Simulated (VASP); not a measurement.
# NbTe4Mo (P-3m1) in VASP: further runs

NbTe4Mo is run at these levels: PBE; tasks: single point, relaxation of cell and atoms.

Program: VASP 6.6.1. These are calculated values, not measurements. Logs are shortened: lines on timing, memory, paths and dates and some standing lists are left out, and cuts for length are marked.

**1. The cell of the first run**

It takes space group P-3m1 (No. 164, trigonal). The conventional cell has a = 3.592 Å, b = 3.592 Å, c = 15.122 Å, α = 90.00°, β = 90.00°, γ = 120.00°. Nb (site symmetry -3m) has 6 Te at 2.80 Å and 6 Nb at 3.59 Å within 3.7 Å. Te (site symmetry 3m) has 3 Nb at 2.80 Å and 6 Te at 3.59 Å within 3.7 Å. Within 3.6 Å of Te (site symmetry 3m) lie 3 Mo at 2.76 Å and 6 Te at 3.59 Å. Mo (site symmetry -3m) has 6 Te at 2.76 Å and 6 Mo at 3.59 Å within 3.6 Å.

**2. Single point, PBE**

File INCAR:

```
SYSTEM = NbTe4Mo
PREC = Accurate ; ENCUT = 520
EDIFF = 1E-7 ; ISMEAR = 0
SIGMA = 0.1 ; LREAL = .FALSE.
LASPH = .TRUE. ; NELM = 100
ALGO = Normal ; ISIF = 2
LWAVE = .FALSE. ; LCHARG = .TRUE.
GGA = PE ; LELF = .TRUE.
LVHAR = .TRUE. ; NBANDS = 34
```

File KPOINTS:

```
regular mesh
0
G
  6 6 2
  0 0 0
```

File POSCAR:

```
NbTe4Mo
1.0
    3.5920834863     -0.0000000028      0.0000000000
   -1.7960417407      3.1108355531      0.0000000000
    0.0000000000      0.0000000000     15.1219750619
Nb Te Mo
1 4 1
Direct
    0.0000000000      0.0000000000      0.5000000000
    0.6666666667      0.3333333333      0.3753055169
    0.6666666667      0.3333333333      0.8796291911
    0.3333333333      0.6666666667      0.1203708089
    0.3333333333      0.6666666667      0.6246944831
    0.0000000000      0.0000000000      0.0000000000
```

Potentials or basis: VASP PAW PBE potentials, release 64 (Nb_sv, Te, Mo_sv).

Command:

```console
cat potpaw_PBE.64/Nb_sv/POTCAR potpaw_PBE.64/Te/POTCAR potpaw_PBE.64/Mo_sv/POTCAR > POTCAR
mpirun -np 1 vasp_std > vasp.out
```

OUTCAR:

```text
SYSTEM = NbTe4Mo
   PREC = Accurate
   ENCUT = 520
   EDIFF = 1E-7
   ISMEAR = 0
   LREAL = .FALSE.
   LASPH = .TRUE.
   NELM = 100
   ISIF = 2
   GGA = PE

 ion  position               nearest neighbor table
   1  0.000  0.000  0.500-   2 2.80   5 2.80   2 2.80   5 2.80   2 2.80   5 2.80
   2  0.667  0.333  0.375-   1 2.80   1 2.80   1 2.80
   3  0.667  0.333  0.880-   6 2.76   6 2.76   6 2.76
   4  0.333  0.667  0.120-   6 2.76   6 2.76   6 2.76
   5  0.333  0.667  0.625-   1 2.80   1 2.80   1 2.80
   6  0.000  0.000  0.000-   3 2.76   4 2.76   3 2.76   4 2.76   3 2.76   4 2.76

  LATTYP: Found a hexagonal cell.
 ALAT       =     3.5920834863
 C/A-ratio  =     4.2098061249

  Lattice vectors:

 A1 = (   3.5920834863,  -0.0000000028,   0.0000000000)
 A2 = (  -1.7960417407,   3.1108355531,   0.0000000000)
 A3 = (   0.0000000000,   0.0000000000,  15.1219750619)

Analysis of symmetry for initial positions (statically):
=====================================================================
 Subroutine PRICEL returns:
 Original cell was already a primitive cell.

 Routine SETGRP: Setting up the symmetry group for a
 hexagonal supercell.

 Subroutine GETGRP returns: Found 12 space group operations
 (whereof 12 operations were pure point group operations)
 out of a pool of 24 trial point group operations.

The static configuration has the point symmetry D_3d.

Analysis of symmetry for dynamics (positions and initial velocities):
=====================================================================
 Subroutine PRICEL returns:
 Original cell was already a primitive cell.

 Routine SETGRP: Setting up the symmetry group for a
 hexagonal supercell.

 Subroutine GETGRP returns: Found 12 space group operations
 (whereof 12 operations were pure point group operations)
 out of a pool of 24 trial point group operations.

The dynamic configuration has the point symmetry D_3d.

 Subroutine INISYM returns: Found 12 space group operations
 (whereof 12 operations are pure point group operations),
 and found     1 'primitive' translations

----------------------------------------------------------------------------------------

                                     Primitive cell

  volume of cell :     168.9787

  direct lattice vectors                    reciprocal lattice vectors
     3.592083486 -0.000000003  0.000000000     0.278389966  0.160728522  0.000000000
    -1.796041741  3.110835553  0.000000000     0.000000000  0.321457044  0.000000000
     0.000000000  0.000000000 15.121975062     0.000000000  0.000000000  0.066128928

  length of vectors
     3.592083486  3.592083486 15.121975062     0.321457044  0.321457044  0.066128928

  position of ions in fractional coordinates (direct lattice)
     0.000000000  0.000000000  0.500000000
     0.666666667  0.333333333  0.375305517
     0.666666667  0.333333333  0.879629191
     0.333333333  0.666666667  0.120370809
     0.333333333  0.666666667  0.624694483
     0.000000000  0.000000000  0.000000000

  ion indices of the primitive-cell ions
   primitive index   ion index
                 1           1
                 2           2
                 3           3
                 4           4
                 5           5
                 6           6

----------------------------------------------------------------------------------------

 KPOINTS: regular mesh

Automatic generation of k-mesh.
 Grid dimensions read from file:
 generate k-points for:    6    6    2

 Generating k-lattice:

  Cartesian coordinates                     Fractional coordinates (reciprocal lattice)
     0.046398328  0.026788087  0.000000000     0.166666667  0.000000000  0.000000000
     0.000000000  0.053576174  0.000000000     0.000000000  0.166666667  0.000000000
     0.000000000  0.000000000  0.033064464     0.000000000  0.000000000  0.500000000

  Length of vectors
     0.053576174  0.053576174  0.033064464

  Shift w.r.t. Gamma in fractional coordinates (k-lattice)
     0.000000000  0.000000000  0.000000000

 Subroutine IBZKPT returns following result:
 ===========================================

 Found     14 irreducible k-points:

 Following reciprocal coordinates:
            Coordinates               Weight
  0.000000  0.000000  0.000000      1.000000
  0.166667  0.000000  0.000000      6.000000
  0.333333  0.000000  0.000000      6.000000
  0.500000  0.000000  0.000000      3.000000
  0.166667  0.166667  0.000000      6.000000
  0.333333  0.166667  0.000000     12.000000
  0.333333  0.333333  0.000000      2.000000
  0.000000  0.000000  0.500000      1.000000
  0.166667  0.000000  0.500000      6.000000
  0.333333  0.000000  0.500000      6.000000
  0.500000  0.000000  0.500000      3.000000
  0.166667  0.166667  0.500000      6.000000
  0.333333  0.166667  0.500000     12.000000
  0.333333  0.333333  0.500000      2.000000
   k-points           NKPTS =     14   k-points in BZ     NKDIM =     14   number of bands    NBANDS=     34
   number of dos      NEDOS =    301   number of ions     NIONS =      6
   total plane-waves  NPLWV =  87808
   dimension x,y,z NGX =    28 NGY =   28 NGZ =  112
   dimension x,y,z NGXF=    56 NGYF=   56 NGZF=  224
   ions per type =               1   4   1
   NGX,Y,Z   is equivalent  to a cutoff of  12.96, 12.96, 12.31 a.u.
   NGXF,Y,Z  is equivalent  to a cutoff of  25.92, 25.92, 24.63 a.u.
 SYSTEM =  NbTe4Mo
   PREC   = accura    normal or accurate (medium, high low for compatibility)
   ISTART =      0    job   : 0-new  1-cont  2-samecut
   ICHARG =      2    charge: 1-file 2-atom 10-const
   ISPIN  =      1    spin polarized calculation?
   LNONCOLLINEAR =      F non collinear calculations
   LSORBIT =      F    spin-orbit coupling
   LASPH  =      T    aspherical Exc in radial PAW
   ENCUT  =  520.0 eV  38.22 Ry    6.18 a.u.   6.68  6.68 28.12*2*pi/ulx,y,z
   NELM   =    100;   NELMIN=  2; NELMDL= -5     # of ELM steps
   EDIFF  = 0.1E-06   stopping-criterion for ELM
   LREAL  =      F    real-space projection
   EDIFFG = 0.1E-05   stopping-criterion for IOM
   NSW    =      0    number of steps for IOM
   IBRION =     -1    ionic relax: 0-MD 1-quasi-New 2-CG
   NFREE  =      0    steps in history (QN), initial steepest desc. (CG)
   ISIF   =      2    stress and relaxation
   ISYM   =      2    0-nonsym 1-usesym 2-fastsym
   POTIM  = 0.5000    time-step for ionic-motion
   TEBEG  =    0.0;   TEEND  =   0.0 temperature during run
   PSTRESS=    0.0 pullay stress
   NELECT =      51.0000    total number of electrons
   NUPDOWN=      -1.0000    fix difference up-down
   EMIN   =  10.00;   EMAX   =-10.00  energy-range for DOS
   EFERMI =   0.00;   METHOD = LEGACY
   ISMEAR =     0;   SIGMA  =   0.10  broadening in eV -4-tet -1-fermi 0-gaus
   EFERMI_NEDOS =   21; number of points for ismear=-14 and -15
   IALGO  =     38    algorithm
   IMIX   =      4    mixing-type and parameters
     AMIX     =   0.40;   BMIX     =  1.00
     AMIX_MAG =   1.60;   BMIX_MAG =  1.00
  volume/ion in A,a.u.               =      28.16       190.05
  Fermi-wavevector in a.u.,A,eV,Ry     =   1.098131  2.075167 16.407158  1.205892
  Thomas-Fermi vector in A             =   2.234503
   LORBIT       =      0    0 simple, 1 ext, 2 COOP (PROOUT), +10 PAW based schemes
   GGA     = PE    functional components
   LHFCALC =     F    Hartree Fock is set to
   AEXX    =    0.0000 exact exchange contribution
   IVDW    =     0    specifies the selected vdW correction
   LEPSILON=     F    determine dielectric tensor
   LRPA    =     F    only Hartree local field effects (RPA)
 non-spin polarized calculation
 Gauss-broadening in eV      SIGMA  =   0.10
  energy-cutoff  :      520.00
  volume of cell :      168.98
 maximum number of plane-waves:      4605
 NGX is ok and might be reduce to    28

 number of electron      51.0000003 magnetization

 Free energy of the ion-electron system (eV)
  ---------------------------------------------------
  ext. energy  EPLUGINS =         0.00000000
  ---------------------------------------------------
  free energy    TOTEN  =       -35.27499184 eV

  energy without entropy =      -35.25638430  energy(sigma->0) =      -35.26568807

 E-fermi :   7.2963     XC(G=0):  -9.7755

 val. band max:        7.1866879939   @ k =   0.1667   0.1667   0.5000
 cond. band min:       7.3109595376   @ k =   0.1667   0.1667   0.0000
 fundamental gap:      0.1242715437
 Fermi energy:         7.2963139734

 k-point     1 :       0.0000    0.0000    0.0000
  band No.  band energies     occupation
      1     -54.2242      2.00000
      2     -48.0622      2.00000
      3     -28.2984      2.00000
      4     -28.2984      2.00000
      5     -28.2868      2.00000
      6     -24.0986      2.00000
[... 26 lines left out ...]
     33      11.0614      0.00000
     34      11.0614      0.00000

 k-point     2 :       0.1667    0.0000    0.0000
  band No.  band energies     occupation
      1     -54.2225      2.00000
      2     -48.0590      2.00000
      3     -28.3237      2.00000
      4     -28.3044      2.00000
      5     -28.2813      2.00000
      6     -24.1397      2.00000
[... 26 lines left out ...]
     33      10.1663      0.00000
     34      10.7508      0.00000

 k-point     3 :       0.3333    0.0000    0.0000
  band No.  band energies     occupation
      1     -54.2189      2.00000
      2     -48.0525      2.00000
      3     -28.3739      2.00000
      4     -28.3163      2.00000
      5     -28.2703      2.00000
      6     -24.2228      2.00000
[... 26 lines left out ...]
     33      10.4148      0.00000
     34      10.7525      0.00000
[... 334 lines left out ...]
 k-point    13 :       0.3333    0.1667    0.5000
  band No.  band energies     occupation
      1     -54.2171      2.00000
      2     -48.0493      2.00000
      3     -28.3858      2.00000
      4     -28.3352      2.00000
      5     -28.2648      2.00000
      6     -24.2424      2.00000
[... 26 lines left out ...]
     33      10.1486      0.00000
     34      10.9806      0.00000

 k-point    14 :       0.3333    0.3333    0.5000
  band No.  band energies     occupation
      1     -54.2163      2.00000
      2     -48.0476      2.00000
      3     -28.3683      2.00000
      4     -28.3683      2.00000
      5     -28.2622      2.00000
      6     -24.2131      2.00000
[... 26 lines left out ...]
     33      10.3497      0.00000
     34      10.3497      0.00000

------------------------ aborting loop because EDIFF is reached ----------------------------------------

  FORCE on cell =-STRESS in cart. coord.  units (eV):
  Direction    XX          YY          ZZ          XY          YZ          ZX
  --------------------------------------------------------------------------------------
  -------------------------------------------------------------------------------------
  Total        0.0795183      0.0795183      0.2250370      0.0000000     -0.0000000      0.0000000
  in kB        0.7539554      0.7539554      2.1336963      0.0000000     -0.0000000      0.0000000
  external PRESSURE =       1.2138690 kB  Pullay stress =       0.0000000 kB

 VOLUME and BASIS-vectors are now :
 -----------------------------------------------------------------------------
  energy-cutoff  :      520.00
  volume of cell :      168.98
      direct lattice vectors                 reciprocal lattice vectors
     3.592083486 -0.000000003  0.000000000     0.278389966  0.160728522  0.000000000
    -1.796041741  3.110835553  0.000000000     0.000000000  0.321457044  0.000000000
     0.000000000  0.000000000 15.121975062     0.000000000  0.000000000  0.066128928

 POSITION                                       TOTAL-FORCE (eV/Angst)
 -----------------------------------------------------------------------------------
      0.00000      0.00000      7.56099        -0.000000     -0.000000      0.000000
      1.79604      1.03695      5.67536        -0.000000      0.000000     -0.002705
      1.79604      1.03695     13.30173         0.000000     -0.000000     -0.045743
      0.00000      2.07389      1.82024        -0.000000      0.000000      0.045743
      0.00000      2.07389      9.44661         0.000000     -0.000000      0.002705
      0.00000      0.00000      0.00000        -0.000000     -0.000000      0.000000
 -----------------------------------------------------------------------------------
    total drift:                                0.000000      0.000000      0.000000

  FREE ENERGIE OF THE ION-ELECTRON SYSTEM (eV)
  ---------------------------------------------------
  free  energy   TOTEN  =       -35.2749918439 eV

  energy  without entropy=      -35.2563842971  energy(sigma->0) =      -35.26568807
```

It took 61 s on 1 thread of Intel Xeon 6975P-C (Granite Rapids), shared host; peak memory 0.32 GiB.

What came out:

- Free energy: -35.2750 eV
- Pressure: 0.1 GPa
- Largest force: 0.046 eV/Å
- Band gap on the k mesh: zero (an odd number of electrons rules out a gap without spin polarisation)

Forces in eV/Å, atoms in the order of the input:
```
Nb   0.000  0.000  0.000
Te   0.000  0.000 -0.003
Te   0.000  0.000 -0.046
Te   0.000  0.000  0.046
Te   0.000  0.000  0.003
Mo   0.000  0.000  0.000
```

Caveat: spin-orbit coupling is left out, which moves the levels of the heavy elements; this functional lacks dispersion, which binds layers or chains, so the pressure and a relaxed spacing across them are unreliable; an odd number of electrons without spin polarisation forces a metal; a magnetic or distorted state may lie lower.

[end of part 1 of 3]

The gap in the log of VASP goes by the Fermi energy; the results here count the filled bands.